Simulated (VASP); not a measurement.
Runs of VASP 6.6.1 on SnO2. The structure is that of space group I4_1/amd (No. 141), or close to it. The cells are those of the table. 

| cell | gap on the mesh (eV) | pressure (GPa) | largest force (eV/Å) |
| --- | --- | --- | --- |
| a = 5.930 Å, angles 140.0, 140.0, 57.8°, 6 atoms | 1.12 | -9.2 | 0.38 |
| a = 5.813 Å, angles 140.0, 140.0, 57.8°, 6 atoms | 1.74 | (b) | 0.03 |
| a = 5.986 Å, angles 140.0, 140.0, 57.8°, 6 atoms | 0.84 | -12.9 | 0.52 |
| a = 5.753 Å, angles 140.0, 140.0, 57.8°, 6 atoms | 2.08 | (a) | 0.17 |
| a = 5.872 Å, angles 140.0, 140.0, 57.8°, 6 atoms | (c) | -4.7 | 0.22 |

Alike in all rows: task single point; level LDA; potentials or basis VASP PAW LDA potentials, release 64 (Sn_d, O); no spin polarisation; k mesh 8 × 8 × 8; cutoff (eV) 520; smearing gaussian 0.01 eV.

Problem. Estimate the missing entries.

Solution. (a) 7.0; (b) 0.6; (c) 1.42.

Caveats: spin-orbit coupling is left out, which moves the levels of the heavy elements; the cell stands under tension (at least some runs); the cell stands under pressure (at least some runs).

A k mesh can miss the band edges, and the runs leave out spin-orbit coupling on Sn.

Time and hardware: 5 timed runs behind this (LDA single point; inputs of 6 atoms) needed 3.3 to 5.4 min of wall time each (median 4 min), on one MPI rank of Intel Xeon Platinum 8488C (Sapphire Rapids). Launch command: `mpirun -np 1 vasp_std > vasp.out`. The hosts were shared with other jobs.
